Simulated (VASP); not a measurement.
# SiGe (R-3m) in VASP: single point with PBEsol

Aim: the single point of SiGe with PBEsol.

Program: VASP 6.6.1. These are calculated values, not measurements. Logs are shortened: lines on timing, memory, paths and dates and some standing lists are left out, and cuts for length are marked.

## Step 1: The cell of the first run

The structure is trigonal, space group R-3m (No. 166). The conventional cell has a = 3.921 Å, b = 3.921 Å, c = 19.217 Å, α = 90.00°, β = 90.00°, γ = 120.00°. Ge (site symmetry 3m) has 1 Si at 2.40 Å and 3 Ge at 2.42 Å within 3.2 Å. Within 3.1 Å of Si (site symmetry 3m) lie 3 Si at 2.38 Å and 1 Ge at 2.40 Å.

## Step 2: Single point, PBEsol

Contents of INCAR:

```
SYSTEM = SiGe
ALGO     = Normal         ! electronic algorithm
EDIFF    = 1E-6           ! SCF threshold, eV
ENCUT    = 500            ! plane-wave cutoff, eV
GGA      = PS             ! functional
GGA_COMPAT= .False.      
ISIF     = 2              ! what is computed and relaxed
ISMEAR   = 0              ! smearing method
LASPH    = .True.         ! aspherical terms in the spheres
LCHARG   = .False.        ! write CHGCAR
LREAL    = .False.        ! projectors in reciprocal space
LWAVE    = .False.        ! write WAVECAR
NBANDS   = 26             ! bands
NELM     = 120            ! most SCF steps
PREC     = Accurate       ! precision mode
SIGMA    = 0.02           ! smearing width, eV
```

Contents of KPOINTS:

```
k-points
0
Gamma
  6 6 6
  0 0 0
```

Contents of POSCAR:

```
SiGe
1.0
    0.0000000000      2.7726874120      2.7726874120
    2.7726874120      0.0000000000      2.7726874120
    5.5467725128      5.5467725128     -0.0013976889
Ge Si
2 2
Direct
    0.0031647481      0.0031647481     -0.0047471222
    0.2468352519      0.2468352519      0.1297471222
   -0.0029563859     -0.0029563859      0.5044345788
    0.2529563859      0.2529563859      0.6205654212
```

Potentials or basis: VASP PAW PBE potentials, release 64 (Ge_d, Si).

Started as:

```bash
> cat potpaw_PBE.64/Ge_d/POTCAR potpaw_PBE.64/Si/POTCAR > POTCAR
> mpirun -np 1 vasp_std > vasp.out
```

OUTCAR:

```text
SYSTEM = SiGe
   EDIFF = 1E-6
   ENCUT = 500
   GGA = PS
   ISIF = 2
   ISMEAR = 0
   LASPH = .True.
   LREAL = .False.
   NELM = 120
   PREC = Accurate

 ion  position               nearest neighbor table
   1  0.003  0.003  0.995-   4 2.40   2 2.42   2 2.42   2 2.42
   2  0.247  0.247  0.130-   3 2.40   1 2.42   1 2.42   1 2.42
   3  0.997  0.997  0.504-   4 2.38   4 2.38   4 2.38   2 2.40
   4  0.253  0.253  0.621-   3 2.38   3 2.38   3 2.38   1 2.40

  LATTYP: Found a trigonal (rhomboedric) cell.
 ALAT       =     6.7939518399
 COS(alpha) =     0.8334452996

  Lattice vectors:

 A1 = (   5.5467725128,   2.7740851008,  -2.7740851009)
 A2 = (   2.7740851008,   2.7740851008,  -5.5467725129)
 A3 = (   2.7740851008,   5.5467725128,  -2.7740851009)

Analysis of symmetry for initial positions (statically):
=====================================================================
 Subroutine PRICEL returns:
 Original cell was already a primitive cell.

 Routine SETGRP: Setting up the symmetry group for a
 trigonal (rhombohedral) supercell.

 Subroutine GETGRP returns: Found 12 space group operations
 (whereof  6 operations were pure point group operations)
 out of a pool of 12 trial point group operations.

The static configuration has the point symmetry C_3v.
 The point group associated with its full space group is D_3d.

Analysis of symmetry for dynamics (positions and initial velocities):
=====================================================================
 Subroutine PRICEL returns:
 Original cell was already a primitive cell.

 Routine SETGRP: Setting up the symmetry group for a
 trigonal (rhombohedral) supercell.

 Subroutine GETGRP returns: Found 12 space group operations
 (whereof  6 operations were pure point group operations)
 out of a pool of 12 trial point group operations.

The dynamic configuration has the point symmetry C_3v.
 The point group associated with its full space group is D_3d.

 Subroutine INISYM returns: Found 12 space group operations
 (whereof  6 operations are pure point group operations),
 and found     1 'primitive' translations

----------------------------------------------------------------------------------------

                                     Primitive cell

  volume of cell :      85.2957

  direct lattice vectors                    reciprocal lattice vectors
[... 90 lines left out ...]
   NELM   =    120;   NELMIN=  2; NELMDL= -5     # of ELM steps
   EDIFF  = 0.1E-05   stopping-criterion for ELM
   LREAL  =      F    real-space projection
   EDIFFG = 0.1E-04   stopping-criterion for IOM
   NSW    =      0    number of steps for IOM
   IBRION =     -1    ionic relax: 0-MD 1-quasi-New 2-CG
   NFREE  =      0    steps in history (QN), initial steepest desc. (CG)
   ISIF   =      2    stress and relaxation
   ISYM   =      2    0-nonsym 1-usesym 2-fastsym
   POTIM  = 0.5000    time-step for ionic-motion
   TEBEG  =    0.0;   TEEND  =   0.0 temperature during run
   PSTRESS=    0.0 pullay stress
   NELECT =      36.0000    total number of electrons
   NUPDOWN=      -1.0000    fix difference up-down
   EMIN   =  10.00;   EMAX   =-10.00  energy-range for DOS
   EFERMI =   0.00;   METHOD = LEGACY
   ISMEAR =     0;   SIGMA  =   0.02  broadening in eV -4-tet -1-fermi 0-gaus
   EFERMI_NEDOS =   21; number of points for ismear=-14 and -15
   IALGO  =     38    algorithm
   IMIX   =      4    mixing-type and parameters
     AMIX     =   0.40;   BMIX     =  1.00
     AMIX_MAG =   1.60;   BMIX_MAG =  1.00
  volume/ion in A,a.u.               =      21.32       143.90
  Fermi-wavevector in a.u.,A,eV,Ry     =   1.228005  2.320592 20.517526  1.507996
  Thomas-Fermi vector in A             =   2.362947
   LORBIT       =      0    0 simple, 1 ext, 2 COOP (PROOUT), +10 PAW based schemes
   GGA     = PS    functional components
   LHFCALC =     F    Hartree Fock is set to
   AEXX    =    0.0000 exact exchange contribution
   IVDW    =     0    specifies the selected vdW correction
   LEPSILON=     F    determine dielectric tensor
   LRPA    =     F    only Hartree local field effects (RPA)
 non-spin polarized calculation
 Gauss-broadening in eV      SIGMA  =   0.02
  energy-cutoff  :      500.00
  volume of cell :       85.30
 maximum number of plane-waves:      2184
 NGX is ok and might be reduce to    30

 number of electron      35.9999999 magnetization

 Free energy of the ion-electron system (eV)
  ---------------------------------------------------
  ext. energy  EPLUGINS =         0.00000000
  ---------------------------------------------------
  free energy    TOTEN  =       -21.27587734 eV

  energy without entropy =      -21.27587734  energy(sigma->0) =      -21.27587734

 E-fermi :   5.5579     XC(G=0):  -9.8636

 val. band max:        5.4116409294   @ k =   0.0000   0.0000   0.0000
 cond. band min:       5.8594969722   @ k =   0.3333   0.3333  -0.0000
 fundamental gap:      0.4478560428
 Fermi energy:         5.5578993480

 k-point     1 :       0.0000    0.0000    0.0000
  band No.  band energies     occupation
      1     -19.1707      2.00000
      2     -19.1707      2.00000
      3     -19.0878      2.00000
      4     -19.0878      2.00000
      5     -19.0149      2.00000
      6     -19.0132      2.00000
[... 685 lines left out ...]
     25      11.0171      0.00000
     26      11.6766      0.00000

 [... further k-points ...]

------------------------ aborting loop because EDIFF is reached ----------------------------------------

  FORCE on cell =-STRESS in cart. coord.  units (eV):
  Direction    XX          YY          ZZ          XY          YZ          ZX
  --------------------------------------------------------------------------------------
  -------------------------------------------------------------------------------------
  Total        0.0016613      0.0016613      0.0016613     -0.0514494      0.0514494      0.0514494
  in kB        0.0312057      0.0312057      0.0312057     -0.9664159      0.9664159      0.9664159
  external PRESSURE =       0.0312057 kB  Pullay stress =       0.0000000 kB

 VOLUME and BASIS-vectors are now :
 -----------------------------------------------------------------------------
  energy-cutoff  :      500.00
  volume of cell :       85.30
      direct lattice vectors                 reciprocal lattice vectors
     0.000000000  2.772687412  2.772687412    -0.180307744  0.180353178  0.180307744
     2.772687412  0.000000000  2.772687412     0.180353178 -0.180307744  0.180307744
     5.546772513  5.546772513 -0.001397689     0.090131155  0.090131155 -0.090131155

 POSITION                                       TOTAL-FORCE (eV/Angst)
 -----------------------------------------------------------------------------------
      5.52922      5.52922      0.01616         0.007662      0.007662     -0.007662
      1.40407      1.40407      1.36861        -0.007662     -0.007662      0.007662
      5.56247      5.56247      5.52828        -0.001530     -0.001530      0.001530
      4.14350      4.14350      1.40187         0.001530      0.001530     -0.001530
 -----------------------------------------------------------------------------------
    total drift:                               -0.000000     -0.000000     -0.000000

  FREE ENERGIE OF THE ION-ELECTRON SYSTEM (eV)
  ---------------------------------------------------
  free  energy   TOTEN  =       -21.2758773404 eV

  energy  without entropy=      -21.2758773404  energy(sigma->0) =      -21.27587734
```

OSZICAR:

```text
N       E                     dE             d eps       ncg     rms          rms(c)
DAV:   1     0.256173974925E+03    0.25617E+03   -0.17230E+04  1946   0.288E+03
DAV:   2     0.196167321387E+02   -0.23656E+03   -0.22841E+03  1688   0.630E+02
DAV:   3    -0.200176754431E+02   -0.39634E+02   -0.39223E+02  2010   0.150E+02
DAV:   4    -0.216143307502E+02   -0.15967E+01   -0.15934E+01  1950   0.345E+01
DAV:   5    -0.216479685397E+02   -0.33638E-01   -0.33628E-01  2114   0.548E+00    0.585E+00
DAV:   6    -0.213944819221E+02    0.25349E+00   -0.10080E-01  1978   0.228E+00    0.343E+00
DAV:   7    -0.212735162051E+02    0.12097E+00   -0.18611E-01  1840   0.275E+00    0.226E-01
DAV:   8    -0.212757118045E+02   -0.21956E-02   -0.16961E-02  2050   0.144E+00    0.908E-02
DAV:   9    -0.212758075437E+02   -0.95739E-04   -0.68531E-04  2068   0.248E-01    0.815E-02
DAV:  10    -0.212758411630E+02   -0.33619E-04   -0.93565E-05  2236   0.105E-01    0.400E-02
DAV:  11    -0.212758770524E+02   -0.35889E-04   -0.47739E-05  1800   0.411E-02    0.110E-02
DAV:  12    -0.212758773404E+02   -0.28797E-06   -0.31120E-06  1792   0.156E-02
   1 F= -.21275877E+02 E0= -.21275877E+02  d E =-.621411E-27
```

stdout:

```text
POSCAR found type information on POSCAR GeSi
 POSCAR found :  2 types and       4 ions
 scaLAPACK will be used
 -----------------------------------------------------------------------------
|                                                                             |
|                                                                             |
|     You enforced a specific xc type in the INCAR file but a different       |
|     I HOPE YOU KNOW WHAT YOU ARE DOING!                                     |
|                                                                             |
 -----------------------------------------------------------------------------

 LDA part: xc-table for (Slater+PW92), standard interpolation
 POSCAR, INCAR and KPOINTS ok, starting setup
 FFT: planning ... GRIDC
 FFT: planning ... GRID_SOFT
 FFT: planning ... GRID
 WAVECAR not read
 entering main loop
```

It took 62 s on 1 thread of Intel Xeon (Emerald Rapids), shared host; peak memory 0.25 GiB.

What came out:

```
Free energy            : -21.2759 eV
Pressure               : 0.0 GPa
Largest force          : 0.013 eV/Å
Band gap on the k mesh : 0.45 eV
```

Forces on the atoms (eV/Å):
```
Ge   0.008  0.008 -0.008
Ge  -0.008 -0.008  0.008
Si  -0.002 -0.002  0.002
Si   0.002  0.002 -0.002
```

Levels at points of the mesh, in eV from the valence-band top:
```
           k point  band 14  band 15  band 16  band 17  band 18  band 19  band 20  band 21  band 22  band 23
(0.00, 0.00, 0.00)    -1.52    -1.52    -0.12     0.00     0.00     0.45     1.65     2.27     2.27     2.55
(0.50, 0.00, 0.00)    -7.36    -3.13    -3.10    -1.43    -1.38     0.45     0.51     0.68     3.35     3.51
(0.00, 0.00, 0.50)    -4.19    -1.27    -1.27    -0.61    -0.61     1.16     1.28     2.97     2.97     3.88
(0.50, 0.00, 0.50)    -6.86    -3.86    -3.73    -2.64    -2.23     0.91     1.70     4.03     4.47     5.25
```

Caveat: semilocal functionals underestimate gaps, and a narrow one can read as zero; the PAW data sets were made with another functional, which shifts forces and pressure a little.
